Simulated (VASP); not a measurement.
# Sb (Pm-3m) in VASP: a series of runs

The runs below take Sb through electric field gradients, elastic constants, with r2SCAN+D3(BJ), PBEsol.

All numbers are computed with VASP 6.6.1; they aren't measurements. Logs are shortened: lines on timing, memory, paths and dates and some standing lists are left out, and cuts for length are marked.

**1. The cell of the first run**

Symmetry: Pm-3m, No. 221, cubic system. The conventional cell has a = 3.160 Å, b = 3.160 Å, c = 3.160 Å, α = 90.00°, β = 90.00°, γ = 90.00°. Within 4.2 Å of Sb (site symmetry m-3m) lie 6 Sb at 3.16 Å.

This isn't the form of Sb at room conditions, which is rhombohedral.

**2. Electric field gradients, r2SCAN+D3(BJ)**

Contents of POSCAR:

```
Sb
1.0
    3.1600000000      0.0000000000      0.0000000000
    0.0000000000      3.1600000000      0.0000000000
    0.0000000000      0.0000000000      3.1600000000
Sb
1
Direct
    0.0000000000      0.0000000000      0.0000000000
```

Contents of INCAR.step1:

```
SYSTEM = Sb
ALGO = Normal
EDIFF = 1E-4
ENCUT = 520
GGA = PE
ISMEAR = 1
LASPH = .TRUE.
LCHARG = .FALSE.
LREAL = .FALSE.
LWAVE = .TRUE.
NBANDS = 8
NELM = 80
PREC = Accurate
SIGMA = 0.1
```

Contents of INCAR.step2:

```
SYSTEM = Sb
ALGO = Normal
EDIFF = 1E-8
ENCUT = 520
ISIF = 2
ISMEAR = 1
ISTART = 1
IVDW = 12
LASPH = .TRUE.
LCHARG = .FALSE.
LEFG = .TRUE.
LMIXTAU = .TRUE.
LREAL = .FALSE.
LWAVE = .FALSE.
METAGGA = R2SCAN
NBANDS = 8
NELM = 80
PREC = Accurate
SIGMA = 0.1
VDW_A1 = 0.49484001
VDW_A2 = 5.73083694
VDW_S6 = 1.0
VDW_S8 = 0.78981345
```

Contents of KPOINTS:

```
k-points
0
G
  8 8 8
  0 0 0
```

Potentials or basis: VASP PAW PBE potentials, release 64 (Sb).

The run is started by

```
> cat potpaw_PBE.64/Sb/POTCAR > POTCAR
> cp INCAR.step1 INCAR
> mpirun -np 1 vasp_std > vasp.out
> cp INCAR.step2 INCAR
> mpirun -np 1 vasp_std > vasp.out
```

OUTCAR:

```text
SYSTEM = Sb
   EDIFF = 1E-8
   ENCUT = 520
   ISIF = 2
   ISMEAR = 1
   ISTART = 1
   IVDW = 12
   LASPH = .TRUE.
   LREAL = .FALSE.
   METAGGA = R2SCAN
   NELM = 80
   PREC = Accurate
 IVDW          = 12

 ion  position               nearest neighbor table
   1  0.000  0.000  0.000-

  LATTYP: Found a simple cubic cell.
 ALAT       =     3.1600000000

  Lattice vectors:

 A1 = (   3.1600000000,   0.0000000000,   0.0000000000)
 A2 = (   0.0000000000,   3.1600000000,   0.0000000000)
 A3 = (   0.0000000000,   0.0000000000,   3.1600000000)

Analysis of symmetry for initial positions (statically):
=====================================================================
 Subroutine PRICEL returns:
 Original cell was already a primitive cell.

 Routine SETGRP: Setting up the symmetry group for a
 simple cubic supercell.

 Subroutine GETGRP returns: Found 48 space group operations
 (whereof 48 operations were pure point group operations)
 out of a pool of 48 trial point group operations.

The static configuration has the point symmetry O_h .

Analysis of symmetry for dynamics (positions and initial velocities):
=====================================================================
 Subroutine PRICEL returns:
 Original cell was already a primitive cell.

 Routine SETGRP: Setting up the symmetry group for a
 simple cubic supercell.

 Subroutine GETGRP returns: Found 48 space group operations
 (whereof 48 operations were pure point group operations)
 out of a pool of 48 trial point group operations.

The dynamic configuration has the point symmetry O_h .

 Subroutine INISYM returns: Found 48 space group operations
 (whereof 48 operations are pure point group operations),
 and found     1 'primitive' translations

----------------------------------------------------------------------------------------

                                     Primitive cell

  volume of cell :      31.5545

  direct lattice vectors                    reciprocal lattice vectors
     3.160000000  0.000000000  0.000000000     0.316455696  0.000000000  0.000000000
     0.000000000  3.160000000  0.000000000     0.000000000  0.316455696  0.000000000
     0.000000000  0.000000000  3.160000000     0.000000000  0.000000000  0.316455696

  length of vectors
     3.160000000  3.160000000  3.160000000     0.316455696  0.316455696  0.316455696

  position of ions in fractional coordinates (direct lattice)
     0.000000000  0.000000000  0.000000000

  ion indices of the primitive-cell ions
   primitive index   ion index
                 1           1

----------------------------------------------------------------------------------------

 KPOINTS: k-points

Automatic generation of k-mesh.
 Grid dimensions read from file:
 generate k-points for:    8    8    8

 Generating k-lattice:

  Cartesian coordinates                     Fractional coordinates (reciprocal lattice)
     0.039556962  0.000000000  0.000000000     0.125000000  0.000000000  0.000000000
     0.000000000  0.039556962  0.000000000     0.000000000  0.125000000  0.000000000
     0.000000000  0.000000000  0.039556962     0.000000000  0.000000000  0.125000000

  Length of vectors
     0.039556962  0.039556962  0.039556962

  Shift w.r.t. Gamma in fractional coordinates (k-lattice)
     0.000000000  0.000000000  0.000000000

 Subroutine IBZKPT returns following result:
 ===========================================

 Found     35 irreducible k-points:

 Following reciprocal coordinates:
            Coordinates               Weight
  0.000000  0.000000  0.000000      1.000000
  0.125000  0.000000  0.000000      6.000000
  0.250000  0.000000  0.000000      6.000000
  0.375000  0.000000  0.000000      6.000000
  0.500000  0.000000  0.000000      3.000000
  0.125000  0.125000  0.000000     12.000000
[... 16 lines left out ...]
  0.375000  0.375000  0.125000     24.000000
  0.500000  0.375000  0.125000     24.000000
 [... further k-points ...]
   k-points           NKPTS =     35   k-points in BZ     NKDIM =     35   number of bands    NBANDS=      8
   number of dos      NEDOS =    301   number of ions     NIONS =      1
   total plane-waves  NPLWV =  13824
   dimension x,y,z NGX =    24 NGY =   24 NGZ =   24
   dimension x,y,z NGXF=    48 NGYF=   48 NGZF=   48
   ions per type =               1
   NGX,Y,Z   is equivalent  to a cutoff of  12.63, 12.63, 12.63 a.u.
   NGXF,Y,Z  is equivalent  to a cutoff of  25.25, 25.25, 25.25 a.u.
 SYSTEM =  Sb
   PREC   = accura    normal or accurate (medium, high low for compatibility)
   ISTART =      1    job   : 0-new  1-cont  2-samecut
   ICHARG =      0    charge: 1-file 2-atom 10-const
   ISPIN  =      1    spin polarized calculation?
   LNONCOLLINEAR =      F non collinear calculations
   LSORBIT =      F    spin-orbit coupling
   LASPH  =      T    aspherical Exc in radial PAW
   ENCUT  =  520.0 eV  38.22 Ry    6.18 a.u.   5.88  5.88  5.88*2*pi/ulx,y,z
   NELM   =     80;   NELMIN=  2; NELMDL=  0     # of ELM steps
   EDIFF  = 0.1E-07   stopping-criterion for ELM
   LREAL  =      F    real-space projection
   EDIFFG = 0.1E-06   stopping-criterion for IOM
   NSW    =      0    number of steps for IOM
   IBRION =     -1    ionic relax: 0-MD 1-quasi-New 2-CG
   NFREE  =      0    steps in history (QN), initial steepest desc. (CG)
   ISIF   =      2    stress and relaxation
   ISYM   =      2    0-nonsym 1-usesym 2-fastsym
   POTIM  = 0.5000    time-step for ionic-motion
   TEBEG  =    0.0;   TEEND  =   0.0 temperature during run
   PSTRESS=    0.0 pullay stress
   NELECT =       5.0000    total number of electrons
   NUPDOWN=      -1.0000    fix difference up-down
   EMIN   =  10.00;   EMAX   =-10.00  energy-range for DOS
   EFERMI =   0.00;   METHOD = LEGACY
   ISMEAR =     1;   SIGMA  =   0.10  broadening in eV -4-tet -1-fermi 0-gaus
   EFERMI_NEDOS =   21; number of points for ismear=-14 and -15
   IALGO  =     38    algorithm
   IMIX   =      4    mixing-type and parameters
     AMIX     =   0.40;   BMIX     =  1.00
     AMIX_MAG =   1.60;   BMIX_MAG =  1.00
  volume/ion in A,a.u.               =      31.55       212.94
  Fermi-wavevector in a.u.,A,eV,Ry     =   0.885886  1.674081 10.677766  0.784794
  Thomas-Fermi vector in A             =   2.006979
   LORBIT       =      0    0 simple, 1 ext, 2 COOP (PROOUT), +10 PAW based schemes
   METAGGA = R2SCAN    functional components
   LHFCALC =     F    Hartree Fock is set to
   AEXX    =    0.0000 exact exchange contribution
   IVDW    =    12    specifies the selected vdW correction
   LEPSILON=     F    determine dielectric tensor
   LRPA    =     F    only Hartree local field effects (RPA)
 non-spin polarized calculation
 Methfessel and Paxton  Order N= 1 SIGMA  =   0.10
  energy-cutoff  :      520.00
  volume of cell :       31.55
 maximum number of plane-waves:       876
 NGX is ok and might be reduce to    24
   NGX = 11   NGY = 11   NGZ = 11

 number of electron       5.0000001 magnetization

 Free energy of the ion-electron system (eV)
  ---------------------------------------------------
  ext. energy  EPLUGINS =         0.00000000
  ---------------------------------------------------
  free energy    TOTEN  =       -25.59411668 eV

  energy without entropy =      -25.59170359  energy(sigma->0) =      -25.59331232

 E-fermi :   6.3057     XC(G=0):  -9.8642

 val. band max:        6.3009758339   @ k =   0.3750   0.2500   0.1250
 cond. band min:       6.5418645074   @ k =   0.3750   0.2500   0.2500
 fundamental gap:      0.2408886735
 Fermi energy:         6.3057015861

 k-point     1 :       0.0000    0.0000    0.0000
  band No.  band energies     occupation
      1      -6.1832      2.00000
      2       9.6472      0.00000
      3       9.6472      0.00000
      4       9.6472      0.00000
      5      13.5604      0.00000
      6      13.5604      0.00000
      7      15.1306      0.00000
      8      24.4883      0.00000
[... 243 lines left out ...]
 k-point    24 :       0.5000    0.3750    0.1250
  band No.  band energies     occupation
      1      -1.7046      2.00000
      2       2.6288      2.00000
      3       4.2167      2.00000
      4      10.1139      0.00000
      5      11.2622      0.00000
      6      16.5483      0.00000
      7      17.8962      0.00000
      8      20.6800      0.00000

 [... further k-points ...]

------------------------ aborting loop because EDIFF is reached ----------------------------------------

 Edisp (eV)   -0.21099

 E8    (eV) :    -0.0774

  FORCE on cell =-STRESS in cart. coord.  units (eV):
  Direction    XX          YY          ZZ          XY          YZ          ZX
  --------------------------------------------------------------------------------------
  -------------------------------------------------------------------------------------
  Total      -0.86872    -0.86872    -0.86872     0.00000    -0.00000     0.00000
  in kB     -44.10940   -44.10940   -44.10940     0.00000    -0.00000     0.00000
  external pressure =      -44.11 kB  Pullay stress =        0.00 kB

 VOLUME and BASIS-vectors are now :
 -----------------------------------------------------------------------------
  energy-cutoff  :      520.00
  volume of cell :       31.55
      direct lattice vectors                 reciprocal lattice vectors
     3.160000000  0.000000000  0.000000000     0.316455696  0.000000000  0.000000000
     0.000000000  3.160000000  0.000000000     0.000000000  0.316455696  0.000000000
     0.000000000  0.000000000  3.160000000     0.000000000  0.000000000  0.316455696

 POSITION                                       TOTAL-FORCE (eV/Angst)
 -----------------------------------------------------------------------------------
      0.00000      0.00000      0.00000         0.000000      0.000000      0.000000
 -----------------------------------------------------------------------------------
    total drift:                                0.000000     -0.000000     -0.000000

  FREE ENERGIE OF THE ION-ELECTRON SYSTEM (eV)
  ---------------------------------------------------
  free  energy   TOTEN  =       -25.8051102077 eV

  energy  without entropy=      -25.8026971199  energy(sigma->0) =      -25.80430585

 Electric field gradients (V/A^2)
---------------------------------------------------------------------
 ion       V_xx      V_yy      V_zz      V_xy      V_xz      V_yz
---------------------------------------------------------------------
   1       0.000     0.000    -0.000    -0.000    -0.000     0.000
---------------------------------------------------------------------

 Electric field gradients after diagonalization (V/A^2)
 (convention: |V_zz| > |V_xx| > |V_yy|)
----------------------------------------------------------------------
 ion       V_xx      V_yy      V_zz     asymmetry (V_yy - V_xx)/ V_zz
----------------------------------------------------------------------
   1       0.000     0.000    -0.000       0.282
----------------------------------------------------------------------

           NMR quadrupolar parameters

 Cq : quadrupolar parameter    Cq=e*Q*V_zz/h
 eta: asymmetry parameters     (V_yy - V_xx)/ V_zz
 Q  : nuclear electric quadrupole moment in mb (millibarn)
----------------------------------------------------------------------
 ion       Cq(MHz)       eta       Q (mb)
----------------------------------------------------------------------
   1      -0.000       0.282       1.000
----------------------------------------------------------------------
```

Run time: 59 s. Hardware: 1 thread of Intel Xeon 8259CL, shared host; peak memory 0.15 GiB.

Results:

| Quantity | Value |
| --- | --- |
| Free energy | -25.8051 eV |
| Pressure | -4.4 GPa |
| Band gap on the k mesh | zero (an odd number of electrons rules out a gap without spin polarisation) |
| Largest electric field gradient by atom | zero within the noise of the run |
| Dispersion energy per atom | -0.211 eV |

Levels at points of the mesh, in eV from the Fermi level:
| k point | band 1 | band 2 | band 3 | band 4 | band 5 | band 6 | band 7 | band 8 |
| --- | --- | --- | --- | --- | --- | --- | --- | --- |
| (0.00, 0.00, 0.00) | -12.49 | 3.34 | 3.34 | 3.34 | 7.25 | 7.25 | 8.82 | 18.18 |
| (0.50, 0.00, 0.00) | -10.13 | -5.42 | 5.29 | 5.29 | 9.24 | 11.22 | 11.88 | 11.88 |
| (0.50, 0.50, 0.00) | -7.60 | -3.48 | -3.48 | 2.74 | 7.26 | 13.10 | 13.73 | 13.73 |
| (0.50, 0.50, 0.50) | -4.75 | -1.64 | -1.64 | -1.64 | 5.32 | 5.32 | 5.32 | 7.72 |

Caveat: three body term missing; the cell stands under tension; the PAW data sets were made with another functional, which shifts forces and pressure a little; spin-orbit coupling is left out, which moves the levels of the heavy elements.

**3. Elastic constants, PBEsol**

Contents of INCAR:

```
ALGO     = Normal         # electronic algorithm
EDIFF    = 1E-8           # SCF threshold, eV
ENCUT    = 600            # plane-wave cutoff, eV
GGA      = PS             # functional
IBRION   = 6              # ionic algorithm
ISIF     = 3              # what is computed and relaxed
ISMEAR   = -1             # smearing method
LASPH    = True           # aspherical terms in the spheres
LCHARG   = True           # write CHGCAR
LREAL    = False          # projectors in reciprocal space
LWAVE    = False          # write WAVECAR
NELM     = 80             # most SCF steps
NFREE    = 2            
NSW      = 1              # ionic steps
POTIM    = 0.015          # step
PREC     = Accurate       # precision mode
SIGMA    = 0.05           # smearing width, eV
```

Contents of KPOINTS:

```
k-points
0
Gamma
  6 6 6
```

POSCAR is that of step 2.

Potentials or basis: VASP PAW PBE potentials, release 64 (Sb).

The run is started by

```
> cat potpaw_PBE.64/Sb/POTCAR > POTCAR
> mpirun -np 1 vasp_std > vasp.out
```

Run time: 2.3 min. Hardware: 1 thread of Intel Xeon 8259CL, shared host; peak memory 0.2 GiB.

The run converged. Its results:

```yaml
Elastic_constants_C11_C12_C44: 79, 21, 15 GPa
Voigt_bulk_modulus: 40 GPa
```

Elastic tensor in Voigt notation (GPa, in the Cartesian axes of the cell as first typed):
```
79 21 21  0  0  0
21 79 21  0  0  0
21 21 79  0  0  0
 0  0  0 15  0  0
 0  0  0  0 15  0
 0  0  0  0  0 15
```

Clamped-ion elastic tensor (GPa):
```
79 21 21  0  0  0
21 79 21  0  0  0
21 21 79  0  0  0
 0  0  0 15  0  0
 0  0  0  0 15  0
 0  0  0  0  0 15
```

Note on the elastic constants: the cell is under a tension of 3.8 GPa (a pressure of −3.8 GPa), the mean of the first three numbers on the first "in kB" line of OUTCAR. That line isn't among those quoted here. By the convention of its IBRION = 6 tables, VASP leaves the pressure out of the nine constants of the upper-left block (C11, C12, …, C33). The slopes of stress against strain, which give the moduli and decide stability, include it. So 3.8 GPa was taken from those nine, and the others, such as C44, are unchanged. That makes C11 79 GPa in place of 83, and the Voigt bulk modulus 40 GPa in place of 44.

Caveat: the cell is under stress, which shifts elastic constants; the PAW data sets were made with another functional, which shifts forces and pressure a little; spin-orbit coupling is left out, which moves the levels of the heavy elements.
